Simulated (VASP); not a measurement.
# Tl (Im-3m) in VASP: notebook, part 2 of 2

VASP 6.6.1. The steps go on from the part before.

**5. Single point, PBEsol**

This run uses another cell than the first one, of 28.58 Å³/atom, 1.704 times its volume.

INCAR reads:

```
PREC     = Accurate       # precision mode
ENCUT    = 520            # plane-wave cutoff, eV
EDIFF    = 1E-7           # SCF threshold, eV
ISMEAR   = 0              # smearing method
SIGMA    = 0.1            # smearing width, eV
LREAL    = F              # projectors in reciprocal space
LASPH    = T              # aspherical terms in the spheres
NELM     = 60             # most SCF steps
ALGO     = Fast           # electronic algorithm
ISIF     = 2              # what is computed and relaxed
LWAVE    = F              # write WAVECAR
LCHARG   = F              # write CHGCAR
GGA      = PS             # functional
NBANDS   = 12             # bands
```

KPOINTS reads:

```
Automatic mesh
0
Gamma
  16 16 16
```

POSCAR reads:

```
Tl
1.0
   -1.9261494806      1.9261494806      1.9261494806
    1.9261494806     -1.9261494806      1.9261494806
    1.9261494806      1.9261494806     -1.9261494806
Tl
1
Direct
    0.0000000000      0.0000000000      0.0000000000
```

Potentials or basis: VASP PAW PBE potentials, release 64 (Tl_d).

Run with:

```
cat potpaw_PBE.64/Tl_d/POTCAR > POTCAR
mpirun -np 1 vasp_std > vasp.out
```

OUTCAR:

```text
PREC = Accurate
   ENCUT = 520
   EDIFF = 1E-7
   ISMEAR = 0
   LREAL = F
   LASPH = T
   NELM = 60
   ISIF = 2
   GGA = PS

 ion  position               nearest neighbor table
   1  0.000  0.000  0.000-

  LATTYP: Found a body centered cubic cell.
 ALAT       =     3.8522989612

  Lattice vectors:

 A1 = (  -1.9261494806,   1.9261494806,   1.9261494806)
 A2 = (   1.9261494806,  -1.9261494806,   1.9261494806)
 A3 = (   1.9261494806,   1.9261494806,  -1.9261494806)

Analysis of symmetry for initial positions (statically):
=====================================================================
 Subroutine PRICEL returns:
 Original cell was already a primitive cell.

 Routine SETGRP: Setting up the symmetry group for a
 body centered cubic supercell.

 Subroutine GETGRP returns: Found 48 space group operations
 (whereof 48 operations were pure point group operations)
 out of a pool of 48 trial point group operations.

The static configuration has the point symmetry O_h .

[... 168 lines left out ...]
  band No.  band energies     occupation
      1      -5.2223      2.00000
      2      -5.2223      2.00000
      3      -5.2223      2.00000
      4      -4.7861      2.00000
      5      -4.7861      2.00000
      6      -3.6786      2.00000
      7      17.2365      0.00000
      8      17.2365      0.00000
      9      17.2365      0.00000
     10      18.7097      0.00000
     11      18.7097      0.00000
     12      18.7097      0.00000
[... 331 lines left out ...]
 k-point    24 :       0.2500    0.1875    0.0000
  band No.  band energies     occupation
      1      -5.3458      2.00000
      2      -5.1959      2.00000
      3      -4.8581      2.00000
      4      -4.8454      2.00000
      5      -4.7046      2.00000
      6      -0.2992      2.00000
      7       7.1254      0.00000
      8       9.8444      0.00000
      9      13.3763      0.00000
     10      18.3949      0.00000
     11      19.3492      0.00000
     12      21.7430      0.00000

 [... further k-points ...]

------------------------ aborting loop because EDIFF is reached ----------------------------------------

  FORCE on cell =-STRESS in cart. coord.  units (eV):
  Direction    XX          YY          ZZ          XY          YZ          ZX
  --------------------------------------------------------------------------------------
  -------------------------------------------------------------------------------------
  Total       -0.0149998     -0.0149998     -0.0149998      0.0000000     -0.0000000      0.0000000
  in kB       -0.8407482     -0.8407482     -0.8407482      0.0000000     -0.0000000      0.0000000
  external PRESSURE =      -0.8407482 kB  Pullay stress =       0.0000000 kB

 VOLUME and BASIS-vectors are now :
 -----------------------------------------------------------------------------
  energy-cutoff  :      520.00
  volume of cell :       28.58
      direct lattice vectors                 reciprocal lattice vectors
    -1.926149481  1.926149481  1.926149481     0.000000000  0.259585253  0.259585253
     1.926149481 -1.926149481  1.926149481     0.259585253  0.000000000  0.259585253
     1.926149481  1.926149481 -1.926149481     0.259585253  0.259585253  0.000000000

 POSITION                                       TOTAL-FORCE (eV/Angst)
 -----------------------------------------------------------------------------------
      0.00000      0.00000      0.00000        -0.000000      0.000000     -0.000000
 -----------------------------------------------------------------------------------
    total drift:                               -0.000000      0.000000      0.000000

  FREE ENERGIE OF THE ION-ELECTRON SYSTEM (eV)
  ---------------------------------------------------
  free  energy   TOTEN  =        -2.6278348778 eV

  energy  without entropy=       -2.6253010712  energy(sigma->0) =       -2.62656797
```

OSZICAR:

```text
N       E                     dE             d eps       ncg     rms          rms(c)
DAV:   1     0.503477700136E+02    0.50348E+02   -0.67222E+03  3672   0.945E+02
DAV:   2    -0.205516013301E+01   -0.52403E+02   -0.51356E+02  3960   0.212E+02
DAV:   3    -0.266344040961E+01   -0.60828E+00   -0.60784E+00  4136   0.206E+01
DAV:   4    -0.266615394787E+01   -0.27135E-02   -0.27134E-02  3912   0.160E+00
DAV:   5    -0.266618577087E+01   -0.31823E-04   -0.31823E-04  4036   0.166E-01    0.216E+00
RMM:   6    -0.263370878830E+01    0.32477E-01   -0.41518E-02  3491   0.166E+00    0.149E+00
RMM:   7    -0.262826141416E+01    0.54474E-02   -0.17502E-02  3550   0.118E+00    0.677E-01
RMM:   8    -0.262784834575E+01    0.41307E-03   -0.11246E-03  3705   0.289E-01    0.866E-02
RMM:   9    -0.262783649733E+01    0.11848E-04   -0.15686E-04  3915   0.117E-01    0.317E-02
RMM:  10    -0.262783447930E+01    0.20180E-05   -0.22576E-05  3881   0.473E-02    0.115E-03
RMM:  11    -0.262783481382E+01   -0.33452E-06   -0.43238E-06  3985   0.193E-02    0.124E-03
RMM:  12    -0.262783487777E+01   -0.63942E-07   -0.68509E-07  3088   0.634E-03
   1 F= -.26278349E+01 E0= -.26265680E+01  d E =-.253381E-02
```

stdout:

```text
POSCAR found type information on POSCAR Tl
 POSCAR found :  1 types and       1 ions
 scaLAPACK will be used
 -----------------------------------------------------------------------------
|                                                                             |
|                                                                             |
|     You enforced a specific xc type in the INCAR file but a different       |
|     I HOPE YOU KNOW WHAT YOU ARE DOING!                                     |
|                                                                             |
 -----------------------------------------------------------------------------

 LDA part: xc-table for (Slater+PW92), standard interpolation
 POSCAR, INCAR and KPOINTS ok, starting setup
 FFT: planning ... GRIDC
 FFT: planning ... GRID_SOFT
 FFT: planning ... GRID
 WAVECAR not read
 entering main loop
```

Wall time 48 s (1 thread of AMD EPYC 9R45 (Zen 5), shared host); peak memory 0.15 GiB.

Results:

```
Free energy : -2.6278 eV
Pressure    : -0.1 GPa
```

Levels at points of the mesh, in eV from the Fermi level:
| k point | band 4 | band 5 | band 6 | band 7 | band 8 | band 9 |
| --- | --- | --- | --- | --- | --- | --- |
| (0.00, 0.00, 0.00) | -11.14 | -11.14 | -10.03 | 10.88 | 10.88 | 10.88 |
| (0.50, 0.00, 0.00) | -11.14 | -10.85 | -4.98 | -2.73 | 5.86 | 7.19 |
| (0.50, 0.50, 0.50) | -10.92 | -10.92 | -1.54 | 1.45 | 1.45 | 1.45 |

Caveat: the PAW data sets were made with another functional, which shifts forces and pressure a little; spin-orbit coupling is left out, which moves the levels of the heavy elements.

**6. Relaxation of cell and atoms, PBEsol**

This run uses another cell than the first one, of 28.69 Å³/atom, 1.710 times its volume.

INCAR reads:

```
  PREC = Accurate
  ENCUT = 600
  EDIFF = 1E-6
  ISMEAR = 0
  SIGMA = 0.1
  LREAL = False
  LASPH = True
  NELM = 80
  ALGO = Normal
  ISIF = 3
  LWAVE = False
  LCHARG = False
  GGA = PS
  IBRION = 2
  NSW = 80
  EDIFFG = -0.01
```

KPOINTS reads:

```
regular mesh
0
Gamma
  16 16 16
```

POSCAR reads:

```
Tl
1.0
   -1.9284864977      1.9284864977      1.9284864977
    1.9284864977     -1.9284864977      1.9284864977
    1.9284864977      1.9284864977     -1.9284864977
Tl
1
Direct
    0.0000000000      0.0000000000      0.0000000000
```

Potentials or basis: VASP PAW PBE potentials, release 64 (Tl_d).

Run with:

```
cat potpaw_PBE.64/Tl_d/POTCAR > POTCAR
mpirun -np 1 vasp_std > vasp.out
```

OUTCAR:

```text
PREC = Accurate
   ENCUT = 600
   EDIFF = 1E-6
   ISMEAR = 0
   LREAL = False
   LASPH = True
   NELM = 80
   ISIF = 3
   GGA = PS
   IBRION = 2
   NSW = 80
   EDIFFG = -0.01

 ion  position               nearest neighbor table
   1  0.000  0.000  0.000-

  LATTYP: Found a body centered cubic cell.
 ALAT       =     3.8569729954

  Lattice vectors:

 A1 = (  -1.9284864977,   1.9284864977,   1.9284864977)
 A2 = (   1.9284864977,  -1.9284864977,   1.9284864977)
 A3 = (   1.9284864977,   1.9284864977,  -1.9284864977)

Analysis of symmetry for initial positions (statically):
=====================================================================
 Subroutine PRICEL returns:
 Original cell was already a primitive cell.

 Routine SETGRP: Setting up the symmetry group for a
 body centered cubic supercell.

 Subroutine GETGRP returns: Found 48 space group operations
 (whereof 48 operations were pure point group operations)
 out of a pool of 48 trial point group operations.

The static configuration has the point symmetry O_h .

[... 210 lines left out ...]

 k-point     1 :       0.0000    0.0000    0.0000
  band No.  band energies     occupation
      1      -5.2165      2.00000
      2      -5.2165      2.00000
      3      -5.2165      2.00000
      4      -4.7796      2.00000
      5      -4.7796      2.00000
      6      -3.6762      2.00000
      7      17.2505      0.00000
      8      17.2505      0.00000
      9      17.2505      0.00000
     10      18.7185      0.00000
[... 287 lines left out ...]
 k-point    24 :       0.2500    0.1875    0.0000
  band No.  band energies     occupation
      1      -5.3403      2.00000
      2      -5.1901      2.00000
      3      -4.8518      2.00000
      4      -4.8390      2.00000
      5      -4.6980      2.00000
      6      -0.2942      2.00000
      7       7.1334      0.00000
      8       9.8529      0.00000
      9      13.3864      0.00000
     10      18.4068      0.00000

 [... further k-points ...]

------------------------ aborting loop because EDIFF is reached ----------------------------------------

  FORCE on cell =-STRESS in cart. coord.  units (eV):
  Direction    XX          YY          ZZ          XY          YZ          ZX
  --------------------------------------------------------------------------------------
  -------------------------------------------------------------------------------------
  Total        0.0026681      0.0026681      0.0026681     -0.0000000     -0.0000000      0.0000000
  in kB        0.1496476      0.1496476      0.1496476     -0.0000000     -0.0000000      0.0000000
  external PRESSURE =       0.1496476 kB  Pullay stress =       0.0000000 kB

 VOLUME and BASIS-vectors are now :
 -----------------------------------------------------------------------------
  energy-cutoff  :      600.00
  volume of cell :       28.57
      direct lattice vectors                 reciprocal lattice vectors
    -1.925719503  1.925719503  1.925719503     0.000000000  0.259643214  0.259643214
     1.925719503 -1.925719503  1.925719503     0.259643214  0.000000000  0.259643214
     1.925719503  1.925719503 -1.925719503     0.259643214  0.259643214  0.000000000

 POSITION                                       TOTAL-FORCE (eV/Angst)
 -----------------------------------------------------------------------------------
      0.00000      0.00000      0.00000        -0.000000     -0.000000      0.000000
 -----------------------------------------------------------------------------------
    total drift:                               -0.000000     -0.000000     -0.000000

  FREE ENERGIE OF THE ION-ELECTRON SYSTEM (eV)
  ---------------------------------------------------
  free  energy   TOTEN  =        -2.6279166985 eV

  energy  without entropy=       -2.6253879924  energy(sigma->0) =       -2.62665235

 reached required accuracy - stopping structural energy minimisation
```

CONTCAR:

```text
Tl
   1.00000000000000
    -1.9257195025074605    1.9257195025074605    1.9257195025074605
     1.9257195025074605   -1.9257195025074605    1.9257195025074605
     1.9257195025074605    1.9257195025074605   -1.9257195025074605
  Tl
     1
Direct
     0.0000000000000000    0.0000000000000000    0.0000000000000000

  0.00000000E+00  0.00000000E+00  0.00000000E+00
```

It took 27 s on 1 thread of Intel Xeon 6975P-C (Granite Rapids), shared host; peak memory 0.2 GiB.

Results:

* Free energy: -2.6279 eV
* Relaxed volume: 28.57 Å³/atom
* Relaxed cell: a = 3.335 Å, b = 3.335 Å, c = 3.335 Å, α = 109.47°, β = 109.47°, γ = 109.47°
* Space group after relaxing (to 0.05 Å): Im-3m (No. 229)
* Energy gained by relaxing: 0.1 meV/atom
* Ionic steps: 2
* Pressure after relaxing: 0.0 GPa

Final structure:
```
Tl
1.0
    -1.92572    1.92572    1.92572
     1.92572   -1.92572    1.92572
     1.92572    1.92572   -1.92572
Tl
1
Direct
  0.00000 0.00000 0.00000
```

Levels at points of the mesh, in eV from the Fermi level:
| k point | band 3 | band 4 | band 5 | band 6 | band 7 | band 8 | band 9 | band 10 |
| --- | --- | --- | --- | --- | --- | --- | --- | --- |
| (0.00, 0.00, 0.00) | -11.58 | -11.14 | -11.14 | -10.04 | 10.89 | 10.89 | 10.89 | 12.36 |
| (0.50, 0.00, 0.00) | -11.17 | -11.14 | -10.85 | -4.98 | -2.73 | 5.87 | 7.19 | 10.14 |
| (0.50, 0.50, 0.50) | -10.92 | -10.92 | -10.92 | -1.53 | 1.45 | 1.45 | 1.45 | 6.54 |

Caveat: the PAW data sets were made with another functional, which shifts forces and pressure a little; spin-orbit coupling is left out, which moves the levels of the heavy elements.

**7. Summary**

| task | cell | k mesh | cutoff (eV) | gap on the mesh (eV) | pressure (GPa) | relaxed volume (Å³/atom) |
| --- | --- | --- | --- | --- | --- | --- |
| single point | a = 2.793 Å, angles 109.5°, 1 atom | 8 × 8 × 8 | 520 | none | 83.4 | - |
| single point | a = 3.340 Å, angles 109.5°, 1 atom | 8 × 8 × 8 | 520 | none | 0.1 | - |
| relaxation of cell and atoms | relaxed from a = 2.793 Å, angles 109.5°, 1 atom | 8 × 8 × 8 | 600 | none | 0.0 | 28.79 |
| single point | a = 3.336 Å, angles 109.5°, 1 atom | 16 × 16 × 16 | 520 | none | -0.1 | - |
| relaxation of cell and atoms | relaxed from a = 3.340 Å, angles 109.5°, 1 atom | 16 × 16 × 16 | 600 | none | 0.0 | 28.57 |

Alike in all rows: level PBEsol; potentials or basis VASP PAW PBE potentials, release 64 (Tl_d); no spin polarisation; smearing gaussian 0.1 eV.

Caveats: the PAW data sets were made with another functional, which shifts forces and pressure a little; spin-orbit coupling is left out, which moves the levels of the heavy elements; the volume moved by over 15 % at a fixed basis, so the end points are rough (some runs).

Total energies depend on the potentials used, so only differences within one code and one set of settings carry meaning.
